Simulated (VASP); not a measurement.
Here is a VASP 6.6.1 calculation.

INCAR

```
ALGO = Normal ; EDIFF = 1E-6
ENCUT = 520 ; GGA = PS
ISIF = 2 ; ISMEAR = 0
LASPH = T ; LCHARG = F
LREAL = F ; LWAVE = F
NBANDS = 41 ; NELM = 100
PREC = Accurate ; SIGMA = 0.05
```

KPOINTS

```
k-points
0
Gamma
  6 6 6
```

The input POSCAR:

```
AlGa3N4
1.0
    4.4676279261      0.0000000000      0.0000000000
    0.0000000000      4.4676279261      0.0000000000
    0.0000000000      0.0000000000      4.4676279261
Al Ga N
1 3 4
Direct
    0.0000000000      0.0000000000      0.0000000000
    0.5000000000      0.5000000000      0.0000000000
    0.5000000000      0.0000000000      0.5000000000
    0.0000000000      0.5000000000      0.5000000000
    0.7550309220      0.7787719360      0.2212280640
    0.7550309220      0.2449690780      0.7550309220
    0.2449690780      0.7550309220      0.7550309220
    0.2449690780      0.2449690780      0.2449690780
```

Potentials or basis: VASP PAW PBE potentials, release 64 (Al, Ga_d, N).

Run with:

```bash
$ cat potpaw_PBE.64/Al/POTCAR potpaw_PBE.64/Ga_d/POTCAR potpaw_PBE.64/N/POTCAR > POTCAR
$ mpirun -np 1 vasp_std > vasp.out
```

Problem. Predict the pressure.

Solution. 0.6 GPa.

Problem. What does it give for the largest force?

Solution. 2.983 eV/Å.

Problem. What does it give for the band gap on the k mesh?

Solution. 2.24 eV.

Stress tensor (GPa, compression positive):
```
 1.08  1.89 -1.89
 1.89  0.29 -1.02
-1.89 -1.02  0.29
```

Caveat: the cell differs from its parent crystal (atom 5 (N) moved +0.150 Å towards its neighbour atom 6 (N) at 3.096 Å); the PAW data sets were made with another functional, which shifts forces and pressure a little.

Time and hardware: the PBEsol single point behind this (8 atoms in its input) took 4.9 min of wall time on one MPI rank of Intel Xeon Platinum 8488C (Sapphire Rapids). The host was shared with other jobs.
